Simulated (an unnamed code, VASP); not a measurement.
CoO in VASP and in the unnamed code

Contents of INCAR:

```
SYSTEM = CoO
ALGO = Normal
EDIFF = 1E-6
ENCUT = 520
GGA = PS
ISIF = 2
ISMEAR = 0
ISPIN = 2
LASPH = .True.
LCHARG = .False.
LMAXMIX = 4
LORBIT = 11
LREAL = .False.
LWAVE = .False.
MAGMOM = 2.57 0.38
NBANDS = 18
NELM = 150
PREC = Accurate
SIGMA = 0.1
```

Contents of KPOINTS:

```
k-points
0
Gamma
  6 6 6
  0 0 0
```

POSCAR

```
CoO
1.0
    1.5210358742      0.8906656969      2.4636617863
   -1.4957237136      0.8860187619      2.4496992169
    0.0086317166     -1.7406833793      2.4438557178
Co O
1 1
Direct
    0.0142096477      0.0226664402     -0.0784363012
    0.5362004835      0.4572190186      0.5337932506
```

Input for the unnamed code:

```yaml
crystal:
  lattice:
    - [1.5210358742, 0.8906656969, 2.4636617863]
    - [-1.4957237136, 0.8860187619, 2.4496992169]
    - [0.0086317166, -1.7406833793, 2.4438557178]
  atoms:
    - { symbol: Co, position: [0.0142096477, 0.0226664402, -0.0784363012], spin: 2.57 }
    - { symbol: O, position: [0.5362004835, 0.4572190186, 0.5337932506], spin: 0.38 }
basis:
  ecutwfc: 420
kpoints:
  mp_grid: { grid: [6, 6, 6] }
hamiltonian:
  xc: pbesol
scf:
  occupations: { method: gaussian, width: 0.1 }
output:
  forces: true
  stress: true
  eigenvalues: true
  populations: true
magnetization:
  spin_polarized: true
```

Change from the starting cell: kmesh displaced: [6, 6, 6] Gamma-centred.

Alike in both runs: task single point; functional PBEsol; k mesh 6 × 6 × 6; occupations gaussian, width 0.1 eV; collinear spin.

|  | VASP | unnamed code |
| --- | --- | --- |
| version | VASP 6.6.1 | unnamed code |
| potentials or method | VASP PAW PBE potentials, release 64 (Co, O) | scalar-relativistic, plane waves, PAW |
| plane-wave cutoff (eV) | 520 | 420 |
| valence electrons in the cell | 15 | 23 |

|  | VASP | unnamed code | unnamed code less VASP |
| --- | --- | --- | --- |
| gap on the k mesh at the Fermi level (eV) | none | none | - |
| pressure (GPa) | -4.6 | -3.9 | +0.66 |
| traceless stress, the component that is largest in VASP (GPa) | 9.27 | 9.39 | +0.121 |
| rms of the force components (eV/Å) | 0.664 | 0.661 | -0.0029 |
| net moment per atom (μB) | 1.45 | 1.46 | +0.009 |
| size of the moment on the site where the two differ most (μB) | 2.51 | 2.32 | -0.191 |

VASP's potentials were made for PBE, not for PBEsol. Site moments also hang on the region over which each program counts them. Atom by atom the forces differ by 0.003 eV/Å (rms over components). A gap of «none» marks a metal or a gap that the smearing closes. VASP's potentials hold 15 valence electrons a cell and the unnamed code's 23, so a difference there can come from the potentials and not from the codes.

The k mesh is coarse, so the values compare programs but aren't converged.

Run times:

- unnamed code: 8.1 s of wall time on 1 thread of an Intel Xeon 6975P-C (Granite Rapids), started by `dft run input.yaml --threads 1 --pin off --max-ram 2560MiB --backend cpu --events-out ev --progress --plain --runs-dir out`.

Each time is that of a single run on a host shared with other jobs, which can slow it. A run may also have computed things that aren't shown. The unnamed code was a development build. These times show the scale of the cost.
